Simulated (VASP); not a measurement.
# GeSe in VASP: notebook, part 2 of 2

VASP 6.6.1. The steps go on from the part before.

## 3. Single point, PBE

This run uses another cell than the first one, of 127.26 Å³/atom, 1.010 times its volume.

INCAR reads:

```
SYSTEM = GeSe
PREC = Accurate
ENCUT = 410
EDIFF = 1E-6
ISMEAR = -1
SIGMA = 0.02
LREAL = .False.
LASPH = .True.
NELM = 120
ALGO = Normal
ISIF = 2
LWAVE = .False.
LCHARG = .False.
LDIPOL = .True.
IDIPOL = 3
DIPOL = 0.5 0.5 0.332
GGA = PE
NBANDS = 28
GGA_COMPAT = .False.
NELMDL = -8
```

KPOINTS reads:

```
Automatic mesh
0
Gamma
  6 8 1
  0 0 0
```

POSCAR reads:

```
GeSe
1.0
    4.7269959355      0.0000000000      0.0000000000
    0.0000000000      3.7666806708      0.0000000000
    0.0000000000      0.0000000000     28.5898018004
Ge Se
2 2
Direct
    0.1173524556      0.0000000000      0.3778433036
    0.6173524556      0.5000000000      0.2867293343
    0.4826475444      0.5000000000      0.3723916333
   -0.0173524556      0.0000000000      0.2921810046
```

Potentials or basis: VASP PAW PBE potentials, release 64 (Ge_d, Se).

The run is started by

```console
cat potpaw_PBE.64/Ge_d/POTCAR potpaw_PBE.64/Se/POTCAR > POTCAR
mpirun -np 1 vasp_std > vasp.out
```

OUTCAR:

```text
SYSTEM = GeSe
   PREC = Accurate
   ENCUT = 410
   EDIFF = 1E-6
   ISMEAR = -1
   LREAL = .False.
   LASPH = .True.
   NELM = 120
   ISIF = 2
   GGA = PE
   NELMDL = -8

 ion  position               nearest neighbor table
   1  0.117  0.000  0.378-   4 2.53   3 2.56   3 2.56
   2  0.617  0.500  0.287-   3 2.53   4 2.56   4 2.56
   3  0.483  0.500  0.372-   2 2.53   1 2.56   1 2.56
   4  0.983  0.000  0.292-   1 2.53   2 2.56   2 2.56

  LATTYP: Found a simple orthorhombic cell.
 ALAT       =     3.7666806708
 B/A-ratio  =     1.2549500073
 C/A-ratio  =     7.5901846477

  Lattice vectors:

 A1 = (   0.0000000000,  -3.7666806708,   0.0000000000)
 A2 = (   4.7269959355,   0.0000000000,   0.0000000000)
 A3 = (   0.0000000000,   0.0000000000,  28.5898018004)

Analysis of symmetry for initial positions (statically):
=====================================================================
 Subroutine PRICEL returns:
 Original cell was already a primitive cell.

 Routine SETGRP: Setting up the symmetry group for a
 simple orthorhombic supercell.

[... 175 lines left out ...]
 fundamental gap:      1.5801544774
 Fermi energy:        -2.8556737065

 k-point     1 :       0.0000    0.0000    0.0000
  band No.  band energies     occupation
      1     -27.5098      2.00000
      2     -27.5059      2.00000
      3     -27.5046      2.00000
      4     -27.5037      2.00000
      5     -27.4716      2.00000
      6     -27.4647      2.00000
[... 609 lines left out ...]
     27       3.4176      0.00000
     28       3.4176      0.00000

------------------------ aborting loop because EDIFF is reached ----------------------------------------

 vacuum level on the upper side and lower side of the slab       (xc-potential included)        -0.006        -0.006

  FORCE on cell =-STRESS in cart. coord.  units (eV):
  Direction    XX          YY          ZZ          XY          YZ          ZX
  --------------------------------------------------------------------------------------
  -------------------------------------------------------------------------------------
  Total        0.7328990      1.0078508      0.8824714      0.0000000      0.0000000      0.0000000
  in kB        2.3067448      3.1721348      2.7775126      0.0000000      0.0000000      0.0000000
  external PRESSURE =       2.7521307 kB  Pullay stress =       0.0000000 kB

 VOLUME and BASIS-vectors are now :
 -----------------------------------------------------------------------------
  energy-cutoff  :      410.00
  volume of cell :      509.04
      direct lattice vectors                 reciprocal lattice vectors
     4.726995935  0.000000000  0.000000000     0.211550848  0.000000000  0.000000000
     0.000000000  3.766680671  0.000000000     0.000000000  0.265485739  0.000000000
     0.000000000  0.000000000 28.589801800     0.000000000  0.000000000  0.034977507

 POSITION                                       TOTAL-FORCE (eV/Angst)
 -----------------------------------------------------------------------------------
      0.55472      0.00000     10.80247        -0.203401      0.000000      0.194477
      2.91822      1.88334      8.19753        -0.203401      0.000000     -0.194477
      2.28147      1.88334     10.64660         0.203401      0.000000      0.217949
      4.64497      0.00000      8.35340         0.203401      0.000000     -0.217949
 -----------------------------------------------------------------------------------
    total drift:                                0.000248      0.000000     -0.000225

  FREE ENERGIE OF THE ION-ELECTRON SYSTEM (eV)
  ---------------------------------------------------
  free  energy   TOTEN  =       -16.7785684495 eV

  energy  without entropy=      -16.7785684495  energy(sigma->0) =      -16.77856845

 vacuum level on the upper side and lower side of the slab         1.611         1.612
```

OSZICAR:

```text
N       E                     dE             d eps       ncg     rms          rms(c)
DAV:   1     0.263409947215E+03    0.26341E+03   -0.16209E+04  1280   0.117E+03
DAV:   2     0.226891866869E+02   -0.24072E+03   -0.23363E+03  1472   0.249E+02
DAV:   3    -0.155973181270E+02   -0.38287E+02   -0.38134E+02  1644   0.118E+02
[... 17 lines left out ...]
DAV:  21    -0.167785488630E+02   -0.28506E-04   -0.10986E-06   980   0.326E-03    0.561E-04
DAV:  22    -0.167785569186E+02   -0.80556E-05   -0.15923E-07  1080   0.182E-03    0.326E-04
DAV:  23    -0.167785657247E+02   -0.88061E-05   -0.29779E-07   928   0.153E-03    0.205E-04
DAV:  24    -0.167785669914E+02   -0.12667E-05   -0.21032E-08  1032   0.665E-04    0.129E-04
DAV:  25    -0.167785682187E+02   -0.12273E-05   -0.15126E-08   888   0.564E-04    0.697E-05
DAV:  26    -0.167785684495E+02   -0.23080E-06   -0.20883E-09   816   0.305E-04
   1 F= -.16778568E+02 E0= -.16778568E+02  d E =-.110821E-11
```

It took 6.2 min on 1 thread of Intel Xeon Platinum 8488C (Sapphire Rapids), shared host; peak memory 0.52 GiB.

Results:

- Free energy: -16.7786 eV
- Largest force: 0.298 eV/Å
- Band gap on the k mesh: 1.58 eV, indirect (least direct gap 1.69 eV)

Forces in eV/Å, atoms in the order of the input:
```
Ge  -0.203  0.000  0.194
Ge  -0.203  0.000 -0.194
Se   0.203  0.000  0.218
Se   0.203  0.000 -0.218
```

Levels at points of the mesh, in eV from the valence-band top:
```
           k point  band 17  band 18  band 19  band 20  band 21  band 22  band 23  band 24
(0.00, 0.00, 0.00)    -2.46    -1.33    -1.15    -0.01     1.68     2.82     3.26     4.10
(0.50, 0.00, 0.00)    -1.64    -1.64    -0.33    -0.33     2.08     2.08     3.49     3.49
(0.00, 0.50, 0.00)    -2.06    -2.06    -1.06    -1.06     1.72     1.72     2.61     2.61
(0.50, 0.50, 0.00)    -3.38    -3.38    -1.04    -1.04     3.28     3.28     4.59     4.59
```

## 4. Single point, PBE (uniaxial x strain +1.0%)

INCAR reads:

```
SYSTEM = GeSe
PREC = Accurate ; ENCUT = 410
EDIFF = 1E-6 ; ISMEAR = -1
SIGMA = 0.02 ; LREAL = .False.
LASPH = .True. ; NELM = 120
ALGO = Normal ; ISIF = 2
LWAVE = .False. ; LCHARG = .True.
LDIPOL = .True. ; IDIPOL = 3
DIPOL = 0.5 0.5 0.332 ; GGA = PE
LELF = .True. ; LVHAR = .True.
LVACPOTAV = .True. ; NBANDS = 28
GGA_COMPAT = .False. ; NELMDL = -8
```

KPOINTS reads:

```
regular mesh
0
Gamma
  6 8 1
  0 0 0
```

POSCAR reads:

```
GeSe
1.0
    4.7742658949      0.0000000000      0.0000000000
    0.0000000000      3.7666806708      0.0000000000
    0.0000000000      0.0000000000     28.5898018004
Ge Se
2 2
Direct
    0.1191457002      0.0000000000      0.3778967637
    0.6191457002      0.5000000000      0.2866758742
    0.4808542998      0.5000000000      0.3721565963
   -0.0191457002      0.0000000000      0.2924160416
```

The run is started by

```console
cat potpaw_PBE.64/Ge_d/POTCAR potpaw_PBE.64/Se/POTCAR > POTCAR
mpirun -np 1 vasp_std > vasp.out
```

Wall time 6 min (1 thread of Intel Xeon Platinum 8488C (Sapphire Rapids), shared host); peak memory 0.52 GiB.

Results (log left out):

- Free energy: -16.7774 eV
- Largest force: 0.287 eV/Å
- Band gap on the k mesh: 1.61 eV, indirect (least direct gap 1.71 eV)
- Ionisation potential of the upper face: 4.99 eV

Forces on the atoms (eV/Å):
```
Ge  -0.194  0.000  0.195
Ge  -0.194  0.000 -0.195
Se   0.194  0.000  0.211
Se   0.194  0.000 -0.211
```

Levels at points of the mesh, in eV from the valence-band top:
```tsv
k point	band 17	band 18	band 19	band 20	band 21	band 22	band 23	band 24
(0.00, 0.00, 0.00)	-2.42	-1.28	-1.13	0.00	1.71	2.81	3.22	4.05
(0.50, 0.00, 0.00)	-1.63	-1.63	-0.36	-0.36	2.08	2.08	3.52	3.52
(0.00, 0.50, 0.00)	-2.05	-2.05	-1.07	-1.07	1.73	1.73	2.65	2.65
(0.50, 0.50, 0.00)	-3.35	-3.35	-0.99	-0.99	3.27	3.27	4.50	4.50
```

Caveat: the cell differs from its parent crystal (uniaxial x strain +1.0%).

## 5. Overview

```tsv
cell	gap on the mesh (eV)	largest force (eV/Å)
a = 4.680, b = 3.767, c = 28.590 Å, 4 atoms	1.52	0.30
a = 4.727, b = 3.767, c = 28.590 Å, 4 atoms	1.58	0.30
a = 4.774, b = 3.767, c = 28.590 Å, 4 atoms	1.61	0.29
```

Alike in all rows: task single point; level PBE; potentials or basis VASP PAW PBE potentials, release 64 (Ge_d, Se); no spin polarisation; k mesh 6 × 8 × 1; cutoff (eV) 410; smearing fermi-dirac 0.02 eV.

Total energies depend on the potentials used, so only differences within one code and one set of settings carry meaning.
